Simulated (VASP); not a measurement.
# SiNi2 in VASP: single point with PBE

Aim: the single point of SiNi2 with PBE.

Program: VASP 6.6.1. These are calculated values, not measurements. Logs are shortened: lines on timing, memory, paths and dates and some standing lists are left out, and cuts for length are marked.

## (1) The cell of the first run

The cell holds a slab with vacuum, 24 atoms: a = 3.731 Å, b = 5.021 Å, c = 28.298 Å, α = 90.00°, β = 90.00°, γ = 90.00°.

## (2) Single point, PBE

Input file INCAR:

```
PREC = Accurate
ENCUT = 520
EDIFF = 1E-6
ISMEAR = 0
SIGMA = 0.1
LREAL = Auto
LASPH = True
NELM = 60
ALGO = Fast
ISIF = 2
LWAVE = False
LCHARG = False
LDIPOL = True
IDIPOL = 3
DIPOL = 0.5 0.5 0.500
GGA = PE
NBANDS = 114
```

Input file KPOINTS:

```
Automatic mesh
0
Gamma
  9 7 1
```

Input file POSCAR:

```
SiNi2
1.0
    3.7306708084      0.0000000000      0.0000000000
    0.0000000000      5.0212855182      0.0000000000
    0.0000000000      0.0000000000     28.2977365339
Ni Si
16 8
Direct
    0.7500000000      0.8306369562      0.2650388660
    0.2500000000      0.5405812162      0.3009283527
    0.2500000000      0.0405812162      0.3239944299
    0.7500000000      0.3306369562      0.3598839166
    0.2500000000      0.6693630438      0.3900646051
    0.7500000000      0.9594187838      0.4259540918
    0.7500000000      0.4594187838      0.4490201690
    0.2500000000      0.1693630438      0.4849096557
    0.7500000000      0.8306369562      0.5150903443
    0.2500000000      0.5405812162      0.5509798310
    0.2500000000      0.0405812162      0.5740459082
    0.7500000000      0.3306369562      0.6099353949
    0.2500000000      0.6693630438      0.6401160834
    0.7500000000      0.9594187838      0.6760055701
    0.7500000000      0.4594187838      0.6990716473
    0.2500000000      0.1693630438      0.7349611340
    0.7500000000      0.2869929313      0.2786124084
    0.7500000000      0.7869929313      0.3463103742
    0.2500000000      0.2130070687      0.4036381475
    0.2500000000      0.7130070687      0.4713361133
    0.7500000000      0.2869929313      0.5286638867
    0.7500000000      0.7869929313      0.5963618525
    0.2500000000      0.2130070687      0.6536896258
    0.2500000000      0.7130070687      0.7213875916
```

Potentials or basis: VASP PAW PBE potentials, release 64 (Ni, Si).

Run with:

```bash
> cat potpaw_PBE.64/Ni/POTCAR potpaw_PBE.64/Si/POTCAR > POTCAR
> mpirun -np 1 vasp_std > vasp.out
```

OUTCAR:

```text
PREC = Accurate
   ENCUT = 520
   EDIFF = 1E-6
   ISMEAR = 0
   LREAL = Auto
   LASPH = True
   NELM = 60
   ISIF = 2
   GGA = PE

 ion  position               nearest neighbor table
   1  0.750  0.831  0.265-  18 2.31  17 2.32   2 2.58   2 2.58   3 2.72   3 2.72  17 2.76
   2  0.250  0.541  0.301-  17 2.35  17 2.35   1 2.58   1 2.58  18 2.58  18 2.58   3 2.59   3 2.59
                             5 2.60   4 2.72   4 2.72
   3  0.250  0.041  0.324-  18 2.35  18 2.35  19 2.41   4 2.58   4 2.58  17 2.58  17 2.58   2 2.59
                             2 2.59   5 2.64   1 2.72   1 2.72
   4  0.750  0.331  0.360-  17 2.31  19 2.32  19 2.32  18 2.32   3 2.58   3 2.58   7 2.60   6 2.64
                             5 2.66   5 2.66   2 2.72   2 2.72  18 2.76
   5  0.250  0.669  0.390-  20 2.31  18 2.32  18 2.32  19 2.32   6 2.58   6 2.58   2 2.60   3 2.64
                             4 2.66   4 2.66   7 2.72   7 2.72  19 2.76
   6  0.750  0.959  0.426-  19 2.35  19 2.35  18 2.41   5 2.58   5 2.58  20 2.58  20 2.58   7 2.59
                             7 2.59   9 2.60   4 2.64   8 2.72   8 2.72
   7  0.750  0.459  0.449-  20 2.35  20 2.35  21 2.41   8 2.58   8 2.58  19 2.58  19 2.58   6 2.59
                             6 2.59   4 2.60   9 2.64   5 2.72   5 2.72
   8  0.250  0.169  0.485-  19 2.31  21 2.32  21 2.32  20 2.32   7 2.58   7 2.58  11 2.60  10 2.64
                             9 2.66   9 2.66   6 2.72   6 2.72  20 2.76
   9  0.750  0.831  0.515-  22 2.31  20 2.32  20 2.32  21 2.32  10 2.58  10 2.58   6 2.60   7 2.64
                             8 2.66   8 2.66  11 2.72  11 2.72  21 2.76
  10  0.250  0.541  0.551-  21 2.35  21 2.35  20 2.41   9 2.58   9 2.58  22 2.58  22 2.58  11 2.59
                            11 2.59  13 2.60   8 2.64  12 2.72  12 2.72
  11  0.250  0.041  0.574-  22 2.35  22 2.35  23 2.41  12 2.58  12 2.58  21 2.58  21 2.58  10 2.59
                            10 2.59   8 2.60  13 2.64   9 2.72   9 2.72
  12  0.750  0.331  0.610-  21 2.31  23 2.32  23 2.32  22 2.32  11 2.58  11 2.58  15 2.60  14 2.64
                            13 2.66  13 2.66  10 2.72  10 2.72  22 2.76
  13  0.250  0.669  0.640-  24 2.31  22 2.32  22 2.32  23 2.32  14 2.58  14 2.58  10 2.60  11 2.64
                            12 2.66  12 2.66  15 2.72  15 2.72  23 2.76
  14  0.750  0.959  0.676-  23 2.35  23 2.35  22 2.41  13 2.58  13 2.58  24 2.58  24 2.58  15 2.59
                            15 2.59  12 2.64  16 2.72  16 2.72
  15  0.750  0.459  0.699-  24 2.35  24 2.35  16 2.58  16 2.58  23 2.58  23 2.58  14 2.59  14 2.59
                            12 2.60  13 2.72  13 2.72
  16  0.250  0.169  0.735-  23 2.31  24 2.32  15 2.58  15 2.58  14 2.72  14 2.72  24 2.76
  17  0.750  0.287  0.279-   4 2.31   1 2.32   2 2.35   2 2.35   3 2.58   3 2.58   1 2.76
  18  0.750  0.787  0.346-   1 2.31   5 2.32   5 2.32   4 2.32   3 2.35   3 2.35   6 2.41   2 2.58
                             2 2.58   4 2.76
  19  0.250  0.213  0.404-   8 2.31   4 2.32   4 2.32   5 2.32   6 2.35   6 2.35   3 2.41   7 2.58
                             7 2.58   5 2.76
  20  0.250  0.713  0.471-   5 2.31   9 2.32   9 2.32   8 2.32   7 2.35   7 2.35  10 2.41   6 2.58
                             6 2.58   8 2.76
  21  0.750  0.287  0.529-  12 2.31   8 2.32   8 2.32   9 2.32  10 2.35  10 2.35   7 2.41  11 2.58
                            11 2.58   9 2.76
  22  0.750  0.787  0.596-   9 2.31  13 2.32  13 2.32  12 2.32  11 2.35  11 2.35  14 2.41  10 2.58
                            10 2.58  12 2.76
  23  0.250  0.213  0.654-  16 2.31  12 2.32  12 2.32  13 2.32  14 2.35  14 2.35  11 2.41  15 2.58
                            15 2.58  13 2.76
  24  0.250  0.713  0.721-  13 2.31  16 2.32  15 2.35  15 2.35  14 2.58  14 2.58  16 2.76

  LATTYP: Found a simple orthorhombic cell.
 ALAT       =     3.7306708084
 B/A-ratio  =     1.3459470900
 C/A-ratio  =     7.5851604141

  Lattice vectors:

 A1 = (   3.7306708084,   0.0000000000,   0.0000000000)
 A2 = (   0.0000000000,   5.0212855182,   0.0000000000)
 A3 = (   0.0000000000,   0.0000000000,  28.2977365339)

Analysis of symmetry for initial positions (statically):
=====================================================================
 Subroutine PRICEL returns:
 Original cell was already a primitive cell.

 Routine SETGRP: Setting up the symmetry group for a
 simple orthorhombic supercell.

 Subroutine GETGRP returns: Found  4 space group operations
 (whereof  2 operations were pure point group operations)
 out of a pool of  8 trial point group operations.

The static configuration has the point symmetry S_2 .
 The point group associated with its full space group is C_2h.

Analysis of symmetry for dynamics (positions and initial velocities):
=====================================================================
 Subroutine PRICEL returns:
 Original cell was already a primitive cell.

 Routine SETGRP: Setting up the symmetry group for a
 simple orthorhombic supercell.

 Subroutine GETGRP returns: Found  4 space group operations
 (whereof  2 operations were pure point group operations)
[... 105 lines left out ...]
  0.111111  0.000000  0.000000      2.000000
  0.222222  0.000000  0.000000      2.000000
  0.333333  0.000000  0.000000      2.000000
  0.444444  0.000000  0.000000      2.000000
  0.000000  0.142857  0.000000      2.000000
[... 12 lines left out ...]
  0.333333  0.428571  0.000000      4.000000
  0.444444  0.428571  0.000000      4.000000
   k-points           NKPTS =     20   k-points in BZ     NKDIM =     20   number of bands    NBANDS=    114
   number of dos      NEDOS =    301   number of ions     NIONS =     24
   total plane-waves  NPLWV = 235200
   dimension x,y,z NGX =    28 NGY =   40 NGZ =  210
   dimension x,y,z NGXF=    56 NGYF=   80 NGZF=  420
   ions per type =              16   8
   NGX,Y,Z   is equivalent  to a cutoff of  12.48, 13.24, 12.34 a.u.
   NGXF,Y,Z  is equivalent  to a cutoff of  24.95, 26.49, 24.67 a.u.
 SYSTEM =  unknown system
   PREC   = accura    normal or accurate (medium, high low for compatibility)
   ISTART =      0    job   : 0-new  1-cont  2-samecut
   ICHARG =      2    charge: 1-file 2-atom 10-const
   ISPIN  =      1    spin polarized calculation?
   LNONCOLLINEAR =      F non collinear calculations
   LSORBIT =      F    spin-orbit coupling
   LASPH  =      T    aspherical Exc in radial PAW
   ENCUT  =  520.0 eV  38.22 Ry    6.18 a.u.   6.94  9.34 52.62*2*pi/ulx,y,z
   NELM   =     60;   NELMIN=  2; NELMDL= -5     # of ELM steps
   EDIFF  = 0.1E-05   stopping-criterion for ELM
   LREAL  =      T    real-space projection
   EDIFFG = 0.1E-04   stopping-criterion for IOM
   NSW    =      0    number of steps for IOM
   IBRION =     -1    ionic relax: 0-MD 1-quasi-New 2-CG
   NFREE  =      0    steps in history (QN), initial steepest desc. (CG)
   ISIF   =      2    stress and relaxation
   ISYM   =      2    0-nonsym 1-usesym 2-fastsym
   POTIM  = 0.5000    time-step for ionic-motion
   TEBEG  =    0.0;   TEEND  =   0.0 temperature during run
   PSTRESS=    0.0 pullay stress
   NELECT =     192.0000    total number of electrons
   NUPDOWN=      -1.0000    fix difference up-down
   EMIN   =  10.00;   EMAX   =-10.00  energy-range for DOS
   EFERMI =   0.00;   METHOD = LEGACY
   ISMEAR =     0;   SIGMA  =   0.10  broadening in eV -4-tet -1-fermi 0-gaus
   EFERMI_NEDOS =   21; number of points for ismear=-14 and -15
   IALGO  =     68    algorithm
   IMIX   =      4    mixing-type and parameters
     AMIX     =   0.40;   BMIX     =  1.00
     AMIX_MAG =   1.60;   BMIX_MAG =  1.00
  volume/ion in A,a.u.               =      22.09       149.05
  Fermi-wavevector in a.u.,A,eV,Ry     =   1.166964  2.205242 18.528476  1.361805
  Thomas-Fermi vector in A             =   2.303470
   LORBIT       =      0    0 simple, 1 ext, 2 COOP (PROOUT), +10 PAW based schemes
   GGA     = PE    functional components
   LHFCALC =     F    Hartree Fock is set to
   AEXX    =    0.0000 exact exchange contribution
   IVDW    =     0    specifies the selected vdW correction
   LEPSILON=     F    determine dielectric tensor
   LRPA    =     F    only Hartree local field effects (RPA)
 non-spin polarized calculation
 RMM-DIIS sequential band-by-band and
 Gauss-broadening in eV      SIGMA  =   0.10
  energy-cutoff  :      520.00
  volume of cell :      530.09
 maximum number of plane-waves:     14320
 NGX is ok and might be reduce to    28

 dipolmoment           0.000000      0.000000     -0.000000 electrons x Angstroem

 number of electron     191.9999912 magnetization

 dipolmoment           0.000000      0.000000      0.000000 electrons x Angstroem

 Free energy of the ion-electron system (eV)
  ---------------------------------------------------
  ext. energy  EPLUGINS =         0.00000000
  ---------------------------------------------------
  free energy    TOTEN  =      -139.21425488 eV

  energy without entropy =     -139.15370253  energy(sigma->0) =     -139.18397871

 E-fermi :   3.2378     XC(G=0):  -7.2032

 val. band max:        3.2353422375   @ k =   0.1111   0.0000   0.0000
 cond. band min:       3.2378438916   @ k =   0.0000   0.0000   0.0000
 fundamental gap:      0.0025016541
 Fermi energy:         3.2378003957

 k-point     1 :       0.0000    0.0000    0.0000
  band No.  band energies     occupation
      1      -9.1219      2.00000
      2      -8.5983      2.00000
      3      -7.8043      2.00000
      4      -6.8014      2.00000
      5      -5.8013      2.00000
      6      -5.0403      2.00000
[... 2209 lines left out ...]
    107       5.2772      0.00000
    108       5.5106      0.00000
 [bands above 108 left out]

------------------------ aborting loop because EDIFF is reached ----------------------------------------

 vacuum level on the upper side and lower side of the slab       (xc-potential included)        -0.099        -0.099

  FORCE on cell =-STRESS in cart. coord.  units (eV):
  Direction    XX          YY          ZZ          XY          YZ          ZX
  --------------------------------------------------------------------------------------
  -------------------------------------------------------------------------------------
  Total       -7.6460943    -10.1639847     -3.5351833      0.0000000     -0.4997677      0.0000000
  in kB      -23.1098267    -30.7199878    -10.6848635      0.0000000     -1.5105155      0.0000000
  external PRESSURE =     -21.5048926 kB  Pullay stress =       0.0000000 kB

 VOLUME and BASIS-vectors are now :
 -----------------------------------------------------------------------------
  energy-cutoff  :      520.00
  volume of cell :      530.09
      direct lattice vectors                 reciprocal lattice vectors
     3.730670808  0.000000000  0.000000000     0.268048309  0.000000000  0.000000000
     0.000000000  5.021285518  0.000000000     0.000000000  0.199152188  0.000000000
     0.000000000  0.000000000 28.297736534     0.000000000  0.000000000  0.035338515

 POSITION                                       TOTAL-FORCE (eV/Angst)
 -----------------------------------------------------------------------------------
      2.79800      4.17087      7.50000         0.000000     -0.089844      1.002168
      0.93267      2.71441      8.51559         0.000000     -0.090771      0.112300
      0.93267      0.20377      9.16831        -0.000000      0.346145     -0.656390
      2.79800      1.66022     10.18390         0.000000     -0.001029      0.233714
      0.93267      3.36106     11.03795        -0.000000     -0.105388     -0.087066
      2.79800      4.81752     12.05354         0.000000     -0.037757      0.019963
[... 16 lines left out ...]
      0.93267      1.06957     18.49794         0.000000     -0.029921      0.508789
      0.93267      3.58021     20.41364         0.000000      0.007793      0.109214
 -----------------------------------------------------------------------------------
    total drift:                                0.000000     -0.000000      0.000000

  FREE ENERGIE OF THE ION-ELECTRON SYSTEM (eV)
  ---------------------------------------------------
  free  energy   TOTEN  =      -139.2142548820 eV

  energy  without entropy=     -139.1537025302  energy(sigma->0) =     -139.18397871

 vacuum level on the upper side and lower side of the slab         7.643         7.643
```

It took 52 min on 1 thread of Oxide Virtual Turin-like, shared host; peak memory 0.94 GiB.

Results:

```yaml
Free_energy: -139.2143 eV
Largest_force: 1.006 eV/Å
Band_gap_on_the_k_mesh: zero (bands 96 and 97 overlap by 1.13 eV)
```

Forces in eV/Å, atoms in the order of the input:
```
Ni   0.000 -0.090  1.002
Ni   0.000 -0.091  0.112
Ni   0.000  0.346 -0.656
Ni   0.000 -0.001  0.234
Ni   0.000 -0.105 -0.087
Ni   0.000 -0.038  0.020
Ni   0.000 -0.035  0.016
Ni   0.000  0.007  0.011
Ni   0.000 -0.007 -0.011
Ni   0.000  0.035 -0.016
Ni   0.000  0.038 -0.020
Ni   0.000  0.105  0.087
Ni   0.000  0.001 -0.234
Ni   0.000 -0.346  0.656
Ni   0.000  0.091 -0.112
Ni   0.000  0.090 -1.002
Si   0.000 -0.008 -0.109
Si   0.000  0.030 -0.509
Si   0.000 -0.003 -0.034
Si   0.000  0.039 -0.010
Si   0.000 -0.039  0.010
Si   0.000  0.003  0.034
Si   0.000 -0.030  0.509
Si   0.000  0.008  0.109
```

Levels at points of the mesh, in eV from the Fermi level:
```
           k point  band 93  band 94  band 95  band 96  band 97  band 98  band 99  band 100
(0.00, 0.00, 0.00)    -0.65    -0.51    -0.27     0.00     0.01     0.16     0.17      0.86
```

Spin polarisation is off, so any magnetic state and its effect on volume and gap are missing.
